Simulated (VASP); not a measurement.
# SiO2 (Cm) in VASP: electric field gradients with PBE

Aim: the electric field gradients of SiO2 with PBE.

All numbers are computed with VASP 6.6.1; they aren't measurements. Logs are shortened: lines on timing, memory, paths and dates and some standing lists are left out, and cuts for length are marked.

## 1. The cell of the first run

It takes space group Cm (No. 8, monoclinic). The conventional cell has a = 10.418 Å, b = 15.121 Å, c = 8.932 Å, α = 90.00°, β = 105.48°, γ = 90.00°. Within 2.1 Å of Si (site symmetry 1) lie 4 O at 1.60 to 1.62 Å. Within 2.1 Å of Si (site symmetry 1) lie 4 O at 1.60 to 1.62 Å. Within 2.1 Å of Si (site symmetry 1) lie 4 O at 1.60 to 1.61 Å. Si (site symmetry 1) has 4 O at 1.60 to 1.62 Å within 2.1 Å. Within 2.1 Å of Si (site symmetry 1) lie 4 O at 1.60 to 1.61 Å. Si (site symmetry 1) has 4 O at 1.60 to 1.62 Å within 2.1 Å. Within 2.1 Å of O (site symmetry 1) lie 2 Si at 1.60 to 1.61 Å. Within 2.1 Å of O (site symmetry m) lie 2 Si at 1.61 Å.

## 2. Electric field gradients, PBE

Input file INCAR:

```
ALGO = Normal
EDIFF = 1E-8
ENCUT = 520
GGA = PE
ISIF = 2
ISMEAR = -1
LASPH = True
LCHARG = False
LEFG = True
LREAL = Auto
LWAVE = False
NBANDS = 120
NELM = 100
PREC = Accurate
SIGMA = 0.02
```

Input file KPOINTS:

```
k-points
0
Gamma
  3 3 3
```

Input file POSCAR:

```
SiO2
1.0
    5.2090644288     -7.5603438663      0.0000000000
    5.2090644288      7.5603438663      0.0000000000
   -2.3843139213      0.0000000000      8.6074522924
Si O
12 24
Direct
    0.0017181200      0.7984589800      0.6919509700
    0.7984589800      0.0017181200      0.6919509700
    0.2968153500      0.0911351400      0.6700178600
    0.1106626500      0.5969543300      0.8963083200
    0.6989340400      0.9016930500      0.3308233300
    0.8943554800      0.4046239300      0.1064700400
    0.9937897000      0.1983949900      0.3127471600
    0.5969543300      0.1106626500      0.8963083200
    0.1983949900      0.9937897000      0.3127471600
    0.0911351400      0.2968153500      0.6700178600
    0.4046239300      0.8943554800      0.1064700400
    0.9016930500      0.6989340400      0.3308233300
    0.9877678800      0.3119244400      0.1945972600
    0.7550140800      0.7550140800      0.2917250400
    0.5063710700      0.0085494000      0.0087008700
    0.2340267800      0.2340267800      0.6990016800
    0.1786664000      0.9349574400      0.7167248100
    0.2796573500      0.7290266200      0.9945059200
    0.0085494000      0.5063710700      0.0087008700
    0.8800000400      0.8800000400      0.7358397000
    0.0582139600      0.8188656400      0.2862484200
    0.3119244400      0.9877678800      0.1945972600
    0.9401577700      0.7000292500      0.5134869700
    0.9349574400      0.1786664000      0.7167248100
    0.8188656400      0.0582139600      0.2862484200
    0.6793961100      0.0079598800      0.8041746300
    0.3019327800      0.0478499300      0.4892632400
    0.0478499300      0.3019327800      0.4892632400
    0.5214012400      0.8532342900      0.2318309200
    0.7290266200      0.2796573500      0.9945059200
    0.1216060500      0.1216060500      0.2789899300
    0.0079598800      0.6793961100      0.8041746300
    0.8532342900      0.5214012400      0.2318309200
    0.4730292800      0.1471595700      0.7747071100
    0.1471595700      0.4730292800      0.7747071100
    0.7000292500      0.9401577700      0.5134869700
```

Potentials or basis: VASP PAW PBE potentials, release 64 (Si, O).

Run with:

```
$ cat potpaw_PBE.64/Si/POTCAR potpaw_PBE.64/O/POTCAR > POTCAR
$ mpirun -np 1 vasp_std > vasp.out
```

OUTCAR:

```text
EDIFF = 1E-8
   ENCUT = 520
   GGA = PE
   ISIF = 2
   ISMEAR = -1
   LASPH = True
   LREAL = Auto
   NELM = 100
   PREC = Accurate

 ion  position               nearest neighbor table
   1  0.002  0.798  0.692-  32 1.60  20 1.61  23 1.61  17 1.62   2 3.07   4 3.09  12 3.11   3 3.12

   2  0.798  0.002  0.692-  26 1.60  20 1.61  36 1.61  24 1.62   1 3.07   8 3.09   5 3.11  10 3.12

   3  0.297  0.091  0.670-  34 1.60  16 1.61  27 1.62  17 1.62   9 3.08   8 3.09  10 3.11   1 3.12
[... 37 lines left out ...]
  35  0.147  0.473  0.775-  10 1.60   4 1.61
  36  0.700  0.940  0.513-   2 1.61   5 1.61

  LATTYP: Found a base centered monoclinic cell.
 ALAT       =    10.4181288576
 B/A-ratio  =     1.4513822913
 C/A-ratio  =     0.8573116965
 COS(beta)  =    -0.2669530953

  Lattice vectors:

 A1 = (   5.2090644288,  -7.5603438663,   0.0000000000)
 A2 = (   5.2090644288,   7.5603438663,   0.0000000000)
 A3 = (  -2.3843139213,   0.0000000000,   8.6074522924)

Analysis of symmetry for initial positions (statically):
=====================================================================
 Subroutine PRICEL returns:
 Original cell was already a primitive cell.

 Routine SETGRP: Setting up the symmetry group for a
 base centered monoclinic supercell.

 Subroutine GETGRP returns: Found  2 space group operations
 (whereof  2 operations were pure point group operations)
 out of a pool of  4 trial point group operations.

The static configuration has the point symmetry C_1h.

Analysis of symmetry for dynamics (positions and initial velocities):
=====================================================================
 Subroutine PRICEL returns:
 Original cell was already a primitive cell.

 Routine SETGRP: Setting up the symmetry group for a
 base centered monoclinic supercell.

 Subroutine GETGRP returns: Found  2 space group operations
 (whereof  2 operations were pure point group operations)
 out of a pool of  4 trial point group operations.

The dynamic configuration has the point symmetry C_1h.

 Subroutine INISYM returns: Found  2 space group operations
 (whereof  2 operations are pure point group operations),
 and found     1 'primitive' translations

----------------------------------------------------------------------------------------

                                     Primitive cell

  volume of cell :     677.9629

  direct lattice vectors                    reciprocal lattice vectors
     5.209064429 -7.560343866  0.000000000     0.095986526 -0.066134558  0.026588821
     5.209064429  7.560343866  0.000000000     0.095986526  0.066134558  0.026588821
    -2.384313921  0.000000000  8.607452292     0.000000000  0.000000000  0.116178396

  length of vectors
     9.181130192  9.181130192  8.931583725     0.119558180  0.119558180  0.116178396

  position of ions in fractional coordinates (direct lattice)
     0.001718120  0.798458980  0.691950970
     0.798458980  0.001718120  0.691950970
     0.296815350  0.091135140  0.670017860
     0.110662650  0.596954330  0.896308320
     0.698934040  0.901693050  0.330823330
     0.894355480  0.404623930  0.106470040
[... 28 lines left out ...]
     0.147159570  0.473029280  0.774707110
     0.700029250  0.940157770  0.513486970

  ion indices of the primitive-cell ions
   primitive index   ion index
                 1           1
                 2           2
                 3           3
                 4           4
                 5           5
                 6           6
[... 28 lines left out ...]
                35          35
                36          36

----------------------------------------------------------------------------------------

 KPOINTS: k-points

Automatic generation of k-mesh.
[... 51 lines left out ...]
   EDIFF  = 0.1E-07   stopping-criterion for ELM
   LREAL  =      T    real-space projection
   EDIFFG = 0.1E-06   stopping-criterion for IOM
   NSW    =      0    number of steps for IOM
   IBRION =     -1    ionic relax: 0-MD 1-quasi-New 2-CG
   NFREE  =      0    steps in history (QN), initial steepest desc. (CG)
   ISIF   =      2    stress and relaxation
   ISYM   =      2    0-nonsym 1-usesym 2-fastsym
   POTIM  = 0.5000    time-step for ionic-motion
   TEBEG  =    0.0;   TEEND  =   0.0 temperature during run
   PSTRESS=    0.0 pullay stress
   NELECT =     192.0000    total number of electrons
   NUPDOWN=      -1.0000    fix difference up-down
   EMIN   =  10.00;   EMAX   =-10.00  energy-range for DOS
   EFERMI =   0.00;   METHOD = LEGACY
   ISMEAR =    -1;   SIGMA  =   0.02  broadening in eV -4-tet -1-fermi 0-gaus
   EFERMI_NEDOS =   21; number of points for ismear=-14 and -15
   IALGO  =     38    algorithm
   IMIX   =      4    mixing-type and parameters
     AMIX     =   0.40;   BMIX     =  1.00
     AMIX_MAG =   1.60;   BMIX_MAG =  1.00
  volume/ion in A,a.u.               =      18.83       127.09
  Fermi-wavevector in a.u.,A,eV,Ry     =   1.075078  2.031603 15.725512  1.155793
  Thomas-Fermi vector in A             =   2.210924
   LORBIT       =      0    0 simple, 1 ext, 2 COOP (PROOUT), +10 PAW based schemes
   GGA     = PE    functional components
   LHFCALC =     F    Hartree Fock is set to
   AEXX    =    0.0000 exact exchange contribution
   IVDW    =     0    specifies the selected vdW correction
   LEPSILON=     F    determine dielectric tensor
   LRPA    =     F    only Hartree local field effects (RPA)
 non-spin polarized calculation
  energy-cutoff  :      520.00
  volume of cell :      677.96
 maximum number of plane-waves:     18318
 NGX is ok and might be reduce to    70
   NGX = 35   NGY = 35   NGZ = 33

 number of electron     192.0000006 magnetization

 Free energy of the ion-electron system (eV)
  ---------------------------------------------------
  ext. energy  EPLUGINS =         0.00000000
  ---------------------------------------------------
  free energy    TOTEN  =      -284.30557249 eV

  energy without entropy =     -284.30557249  energy(sigma->0) =     -284.30557249

 E-fermi :  -1.1692     XC(G=0):  -6.8867

 val. band max:       -1.7414126717   @ k =   0.3333   0.3333   0.3333
 cond. band min:       3.8818180310   @ k =   0.0000   0.0000   0.0000
 fundamental gap:      5.6232307026
 Fermi energy:        -1.1692415118

 k-point     1 :       0.0000    0.0000    0.0000
  band No.  band energies     occupation
      1     -21.2055      2.00000
      2     -20.6778      2.00000
      3     -20.5460      2.00000
      4     -20.5442      2.00000
      5     -20.5334      2.00000
      6     -20.5311      2.00000
[... 1099 lines left out ...]
    107       7.3350      0.00000
    108       7.4005      0.00000
 [bands above 108 left out]

------------------------ aborting loop because EDIFF is reached ----------------------------------------

  FORCE on cell =-STRESS in cart. coord.  units (eV):
  Direction    XX          YY          ZZ          XY          YZ          ZX
  --------------------------------------------------------------------------------------
  -------------------------------------------------------------------------------------
  Total       14.5247549     15.0822318     14.9724673      0.0000000      0.0000000      0.0352769
  in kB       34.3252331     35.6426754     35.3832776      0.0000000      0.0000000      0.0833672
  external PRESSURE =      35.1170620 kB  Pullay stress =       0.0000000 kB

 VOLUME and BASIS-vectors are now :
 -----------------------------------------------------------------------------
  energy-cutoff  :      520.00
  volume of cell :      677.96
      direct lattice vectors                 reciprocal lattice vectors
     5.209064429 -7.560343866  0.000000000     0.095986526 -0.066134558  0.026588821
     5.209064429  7.560343866  0.000000000     0.095986526  0.066134558  0.026588821
    -2.384313921  0.000000000  8.607452292     0.000000000  0.000000000  0.116178396

 POSITION                                       TOTAL-FORCE (eV/Angst)
 -----------------------------------------------------------------------------------
      2.51835      6.02363      5.95593         0.048320      0.014037     -0.044964
      2.51835     -6.02363      5.95593         0.048320     -0.014037     -0.044964
      0.42333     -1.55501      5.76715        -0.059676      0.039676     -0.021354
      1.54894      3.67653      7.71493        -0.007585     -0.000090      0.011913
      7.54898      1.53293      2.84755         0.048479     -0.005511      0.025209
      6.51261     -3.70254      0.91644         0.009395      0.001280     -0.008057
[... 28 lines left out ...]
      1.38346      2.46369      6.66825         0.274962     -0.094239     -0.035394
      7.31953      1.81545      4.41981        -0.227312      0.204391      0.007689
 -----------------------------------------------------------------------------------
    total drift:                               -0.033469     -0.000000      0.022435

  FREE ENERGIE OF THE ION-ELECTRON SYSTEM (eV)
  ---------------------------------------------------
  free  energy   TOTEN  =      -284.3055724858 eV

  energy  without entropy=     -284.3055724858  energy(sigma->0) =     -284.30557249

 Electric field gradients (V/A^2)
---------------------------------------------------------------------
 ion       V_xx      V_yy      V_zz      V_xy      V_xz      V_yz
---------------------------------------------------------------------
   1       5.877    -4.943    -0.934    -4.482     3.434     6.702
   2       5.877    -4.943    -0.934     4.482     3.434    -6.702
   3       5.447    -2.722    -2.724     5.282    -4.592     6.421
   4      -2.483     2.434     0.049    -4.281    -1.613    -0.722
   5       6.166    -5.320    -0.846     4.538    -4.902     6.378
   6      -2.474     2.664    -0.190    -4.113    -1.791    -0.799
[... 28 lines left out ...]
  35     -22.857    17.682     5.175    31.536    30.501    62.520
  36     -43.641   -45.758    89.399    -9.688     7.863     0.834
---------------------------------------------------------------------

 Electric field gradients after diagonalization (V/A^2)
 (convention: |V_zz| > |V_xx| > |V_yy|)
----------------------------------------------------------------------
 ion       V_xx      V_yy      V_zz     asymmetry (V_yy - V_xx)/ V_zz
----------------------------------------------------------------------
   1       7.688     4.055   -11.743       0.309
   2       7.688     4.055   -11.743       0.309
   3       8.294     3.655   -11.949       0.388
   4       4.919     0.597    -5.517       0.783
   5       8.823     3.363   -12.186       0.448
   6       4.951     0.526    -5.477       0.808
[... 28 lines left out ...]
  35     -51.562   -39.569    91.131       0.132
  36     -54.687   -35.176    89.863       0.217
----------------------------------------------------------------------

           NMR quadrupolar parameters

 Cq : quadrupolar parameter    Cq=e*Q*V_zz/h
 eta: asymmetry parameters     (V_yy - V_xx)/ V_zz
 Q  : nuclear electric quadrupole moment in mb (millibarn)
----------------------------------------------------------------------
 ion       Cq(MHz)       eta       Q (mb)
----------------------------------------------------------------------
   1      -0.028       0.309       1.000
   2      -0.028       0.309       1.000
   3      -0.029       0.388       1.000
   4      -0.013       0.783       1.000
   5      -0.029       0.448       1.000
   6      -0.013       0.808       1.000
[... 28 lines left out ...]
  35       0.220       0.132       1.000
  36       0.217       0.217       1.000
----------------------------------------------------------------------
```

Run time: 23 min. Hardware: 1 thread of Intel Xeon Platinum 8559C (Emerald Rapids), shared host; peak memory 0.95 GiB.

Results:

```yaml
Free_energy: -284.3056 eV
Pressure: 3.5 GPa
Largest_force: 0.360 eV/Å
Band_gap_on_the_k_mesh: 5.62 eV
Largest_electric_field_gradient_by_atom: Si -11.7, -11.9, -5.5, -12.2, -11.1 (each value once); O +90.4, +87.8, +97.8, +90.3, +88.7, +94.5, +87.9, +89.3, +89.9, +90.1, +90.7, +88.8, +91.1 (each value once) V/Å²
```

Forces on the atoms (eV/Å):
```
Si   0.048  0.014 -0.045
Si   0.048 -0.014 -0.045
Si  -0.060  0.040 -0.021
Si  -0.008  0.000  0.012
Si   0.048 -0.006  0.025
Si   0.009  0.001 -0.008
Si  -0.036 -0.014  0.033
Si  -0.008  0.000  0.012
Si  -0.036  0.014  0.033
Si  -0.060 -0.040 -0.021
Si   0.009 -0.001 -0.008
Si   0.048  0.006  0.025
O    0.225 -0.145 -0.095
O   -0.279  0.000 -0.228
O    0.020  0.007  0.038
O    0.263  0.000  0.188
O    0.011 -0.177  0.185
O    0.034 -0.205 -0.037
O    0.020 -0.007  0.038
O   -0.240  0.000  0.265
O   -0.011 -0.166 -0.178
O    0.225  0.145 -0.095
O   -0.227 -0.204  0.008
O    0.011  0.177  0.185
O   -0.011  0.166 -0.178
O   -0.267 -0.136  0.069
O    0.227 -0.243 -0.004
O    0.227  0.243 -0.004
O   -0.285 -0.067  0.051
O    0.034  0.205 -0.037
O    0.245  0.000 -0.221
O   -0.267  0.136  0.069
O   -0.285  0.067  0.051
O    0.275  0.094 -0.035
O    0.275 -0.094 -0.035
O   -0.227  0.204  0.008
```

Stress tensor (GPa, compression positive):
```
3.43 0.00 0.01
0.00 3.56 0.00
0.01 0.00 3.54
```

Levels at points of the mesh, in eV from the valence-band top:
| k point | band 93 | band 94 | band 95 | band 96 | band 97 | band 98 | band 99 | band 100 |
| --- | --- | --- | --- | --- | --- | --- | --- | --- |
| (0.00, 0.00, 0.00) | -0.24 | -0.21 | -0.10 | 0.00 | 5.62 | 7.53 | 8.02 | 8.16 |

Electric field gradients, principal values (V/Å²):
| atom | least | middle | greatest (by size) |
| --- | --- | --- | --- |
| 1 Si | 4.055 | 7.688 | -11.743 |
| 2 Si | 4.055 | 7.688 | -11.743 |
| 3 Si | 3.655 | 8.294 | -11.949 |
| 4 Si | 0.597 | 4.919 | -5.517 |
| 5 Si | 3.363 | 8.823 | -12.186 |
| 6 Si | 0.526 | 4.951 | -5.477 |
| 7 Si | 3.560 | 7.497 | -11.057 |
| 8 Si | 0.597 | 4.919 | -5.517 |
| 9 Si | 3.560 | 7.497 | -11.057 |
| 10 Si | 3.655 | 8.294 | -11.949 |
| 11 Si | 0.526 | 4.951 | -5.477 |
| 12 Si | 3.363 | 8.823 | -12.186 |
| 13 O | -38.493 | -51.919 | 90.412 |
| 14 O | -31.948 | -55.852 | 87.800 |
| 15 O | -47.306 | -50.508 | 97.814 |
| 16 O | -35.473 | -54.852 | 90.325 |
| 17 O | -33.965 | -54.696 | 88.662 |
| 18 O | -45.130 | -49.419 | 94.549 |
| 19 O | -47.306 | -50.508 | 97.814 |
| 20 O | -32.274 | -55.659 | 87.933 |
| 21 O | -34.973 | -54.335 | 89.308 |
| 22 O | -38.493 | -51.919 | 90.412 |
| 23 O | -35.176 | -54.687 | 89.863 |
| 24 O | -33.965 | -54.696 | 88.662 |
| 25 O | -34.973 | -54.335 | 89.308 |
| 26 O | -38.495 | -51.627 | 90.122 |
| 27 O | -32.357 | -55.465 | 87.821 |
| 28 O | -32.357 | -55.465 | 87.821 |
| 29 O | -38.984 | -51.724 | 90.708 |
| 30 O | -45.130 | -49.419 | 94.549 |
| 31 O | -34.010 | -54.789 | 88.799 |
| 32 O | -38.495 | -51.627 | 90.122 |
| 33 O | -38.984 | -51.724 | 90.708 |
| 34 O | -39.569 | -51.562 | 91.131 |
| 35 O | -39.569 | -51.562 | 91.131 |
| 36 O | -35.176 | -54.687 | 89.863 |

Caveat: the cell stands under pressure; without QUAD_EFG the Cq values of the log hold for a quadrupole moment of 1 mb, not for the nuclei; an odd mesh through Γ misses points on the zone boundary, where band edges can lie.
